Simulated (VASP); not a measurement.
# Be (Im-3m) in VASP: single point with r2SCAN

Aim: the single point of Be with r2SCAN.

Program: VASP 6.6.1. These are calculated values, not measurements. Logs are shortened: lines on timing, memory, paths and dates and some standing lists are left out, and cuts for length are marked.

**1. The cell of the first run**

The structure is cubic, space group Im-3m (No. 229). Conventional cell: a = 2.295 Å, b = 2.295 Å, c = 2.295 Å, α = 90.00°, β = 90.00°, γ = 90.00°. Be (site symmetry m-3m) has 14 Be at 1.99 to 2.30 Å within 2.6 Å.

This isn't the form of Be at room conditions, which is hcp.

**2. Single point, r2SCAN, collinear spin**

File POSCAR:

```
Be
1.0
   -1.1475425520      1.1475425520      1.1475425520
    1.1475425520     -1.1475425520      1.1475425520
    1.1475425520      1.1475425520     -1.1475425520
Be
1
Direct
    0.0000000000      0.0000000000      0.0000000000
```

File INCAR.step1:

```
SYSTEM = Be
PREC = Accurate
ENCUT = 660
ISMEAR = -1
SIGMA = 0.1
LREAL = .False.
LASPH = .True.
NELM = 200
ISPIN = 2
MAGMOM = 3
NBANDS = 11
GGA = PE
ALGO = Normal
EDIFF = 1E-5
LWAVE = .True.
LCHARG = .False.
GGA_COMPAT = .False.
```

File INCAR.step2:

```
SYSTEM = Be
PREC = Accurate
ENCUT = 660
EDIFF = 1E-6
ISMEAR = -1
SIGMA = 0.1
LREAL = .False.
LASPH = .True.
NELM = 200
ALGO = Normal
ISIF = 2
LWAVE = .False.
LCHARG = .True.
ISPIN = 2
MAGMOM = 3
LORBIT = 11
METAGGA = R2SCAN
LMIXTAU = .True.
LELF = .True.
LVHAR = .True.
NBANDS = 11
ISTART = 1
GGA_COMPAT = .False.
```

File KPOINTS:

```
regular mesh
0
Gamma
  23 23 23
  0 0 0
```

Potentials or basis: VASP PAW PBE potentials, release 64 (Be).

Command:

```console
$ cat potpaw_PBE.64/Be/POTCAR > POTCAR
$ cp INCAR.step1 INCAR
$ mpirun -np 1 vasp_std > vasp.out
$ cp INCAR.step2 INCAR
$ mpirun -np 1 vasp_std > vasp.out
```

OUTCAR:

```text
SYSTEM = Be
   PREC = Accurate
   ENCUT = 660
   EDIFF = 1E-6
   ISMEAR = -1
   LREAL = .False.
   LASPH = .True.
   NELM = 200
   ISIF = 2
   ISPIN = 2
   LORBIT = 11
   METAGGA = R2SCAN
   ISTART = 1

 ion  position               nearest neighbor table
   1  0.000  0.000  0.000-

  LATTYP: Found a body centered cubic cell.
 ALAT       =     2.2950851040

  Lattice vectors:

 A1 = (  -1.1475425520,   1.1475425520,   1.1475425520)
 A2 = (   1.1475425520,  -1.1475425520,   1.1475425520)
 A3 = (   1.1475425520,   1.1475425520,  -1.1475425520)

Analysis of symmetry for initial positions (statically):
=====================================================================
 Subroutine PRICEL returns:
 Original cell was already a primitive cell.

 Routine SETGRP: Setting up the symmetry group for a
 body centered cubic supercell.

 Subroutine GETGRP returns: Found 48 space group operations
 (whereof 48 operations were pure point group operations)
 out of a pool of 48 trial point group operations.

The static configuration has the point symmetry O_h .

Analysis of symmetry for dynamics (positions and initial velocities):
=====================================================================
 Subroutine PRICEL returns:
 Original cell was already a primitive cell.

 Routine SETGRP: Setting up the symmetry group for a
 body centered cubic supercell.

 Subroutine GETGRP returns: Found 48 space group operations
 (whereof 48 operations were pure point group operations)
 out of a pool of 48 trial point group operations.

The dynamic configuration has the point symmetry O_h .

Analysis of structural, dynamic, and magnetic symmetry:
=====================================================================
 Subroutine PRICEL returns:
 Original cell was already a primitive cell.

 Routine SETGRP: Setting up the symmetry group for a
 body centered cubic supercell.

 Subroutine GETGRP returns: Found 48 space group operations
 (whereof 48 operations were pure point group operations)
 out of a pool of 48 trial point group operations.

The overall configuration has the point symmetry O_h .

 Subroutine INISYM returns: Found 48 space group operations
 (whereof 48 operations are pure point group operations),
 and found     1 'primitive' translations

----------------------------------------------------------------------------------------

                                     Primitive cell

  volume of cell :       6.0446

  direct lattice vectors                    reciprocal lattice vectors
[... 120 lines left out ...]
 NGX is ok and might be reduce to    18

 number of electron       2.0000000 magnetization      -0.0000007

 number of electron       2.0000000 magnetization       0.0000008

 Free energy of the ion-electron system (eV)
  ---------------------------------------------------
  ext. energy  EPLUGINS =         0.00000000
  ---------------------------------------------------
  free energy    TOTEN  =        -4.01349786 eV

  energy without entropy =       -4.00991424  energy(sigma->0) =       -4.01170605

 E-fermi :  10.5624     XC(G=0): -12.2364

 val. band max:       10.5137095610   @ k =  -0.4783   0.4783   0.3478
 cond. band min:      10.5723010515   @ k =   0.3043   0.3043   0.0000
 fundamental gap:      0.0585914904
 Fermi energy:        10.5624013160

 spin component 1

 k-point     1 :       0.0000    0.0000    0.0000
  band No.  band energies     occupation
      1      -4.2668      1.00000
      2      36.3807      0.00000
      3      36.3807      0.00000
      4      36.3807      0.00000
      5      48.6640      0.00000
      6      48.6640      0.00000
      7      48.6640      0.00000
      8      51.7029      0.00000
      9      51.7029      0.00000
     10      52.7840      0.00000
     11      52.7840      0.00000
[... 310 lines left out ...]
  band No.  band energies     occupation
      1      -3.3335      1.00000
      2      31.9064      0.00000
      3      32.0603      0.00000
      4      34.3725      0.00000
      5      43.2412      0.00000
      6      43.8470      0.00000
      7      48.8325      0.00000
      8      52.6458      0.00000
      9      55.2036      0.00000
     10      57.3714      0.00000
     11      64.8207      0.00000

 [... further k-points ...]

 spin component 2

 k-point     1 :       0.0000    0.0000    0.0000
  band No.  band energies     occupation
      1      -4.2668      1.00000
      2      36.3807      0.00000
      3      36.3807      0.00000
      4      36.3807      0.00000
      5      48.6640      0.00000
      6      48.6640      0.00000
      7      48.6640      0.00000
      8      51.7029      0.00000
      9      51.7029      0.00000
     10      52.7840      0.00000
     11      52.7840      0.00000
[... 310 lines left out ...]
  band No.  band energies     occupation
      1      -3.3335      1.00000
      2      31.9064      0.00000
      3      32.0603      0.00000
      4      34.3725      0.00000
      5      43.2412      0.00000
      6      43.8470      0.00000
      7      48.8325      0.00000
      8      52.6458      0.00000
      9      55.2036      0.00000
     10      57.3714      0.00000
     11      64.8207      0.00000

 [... further k-points ...]

------------------------ aborting loop because EDIFF is reached ----------------------------------------

  FORCE on cell =-STRESS in cart. coord.  units (eV):
  Direction    XX          YY          ZZ          XY          YZ          ZX
  --------------------------------------------------------------------------------------
  -------------------------------------------------------------------------------------
  Total        1.8769849      1.8769849      1.8769849     -0.0000000      0.0000000      0.0000000
  in kB      497.5136067    497.5136067    497.5136067     -0.0000000      0.0000000      0.0000000
  external PRESSURE =     497.5136067 kB  Pullay stress =       0.0000000 kB

 VOLUME and BASIS-vectors are now :
 -----------------------------------------------------------------------------
  energy-cutoff  :      660.00
  volume of cell :        6.04
      direct lattice vectors                 reciprocal lattice vectors
    -1.147542552  1.147542552  1.147542552     0.000000000  0.435713690  0.435713690
     1.147542552 -1.147542552  1.147542552     0.435713690  0.000000000  0.435713690
     1.147542552  1.147542552 -1.147542552     0.435713690  0.435713690  0.000000000

 POSITION                                       TOTAL-FORCE (eV/Angst)
 -----------------------------------------------------------------------------------
      0.00000      0.00000      0.00000         0.000000     -0.000000      0.000000
 -----------------------------------------------------------------------------------
    total drift:                               -0.000000      0.000000     -0.000000

  FREE ENERGIE OF THE ION-ELECTRON SYSTEM (eV)
  ---------------------------------------------------
  free  energy   TOTEN  =        -4.0134978626 eV

  energy  without entropy=       -4.0099142406  energy(sigma->0) =       -4.01170605

 total charge

# of ion       s       p       d       tot
------------------------------------------
    1        0.472   1.043   0.000   1.515

 magnetization (x)

# of ion       s       p       d       tot
------------------------------------------
    1        0.000   0.000   0.000   0.000
```

Wall time 5.3 min (1 thread of Intel Xeon 8481C, shared host); peak memory 0.16 GiB.

Results:

```yaml
Free_energy: -4.0135 eV
Pressure: 49.8 GPa
Band_gap_on_the_k_mesh: zero (filled and empty bands overlap)
Net_moment: 0.00 μB per cell
Valence_electrons_inside_the_program's_atomic_spheres: Be 1.51
```

Caveat: the cell stands under pressure; the PAW data sets were made with another functional, which shifts forces and pressure a little.

The gap in the log of VASP goes by the Fermi energy; the results here count the filled bands.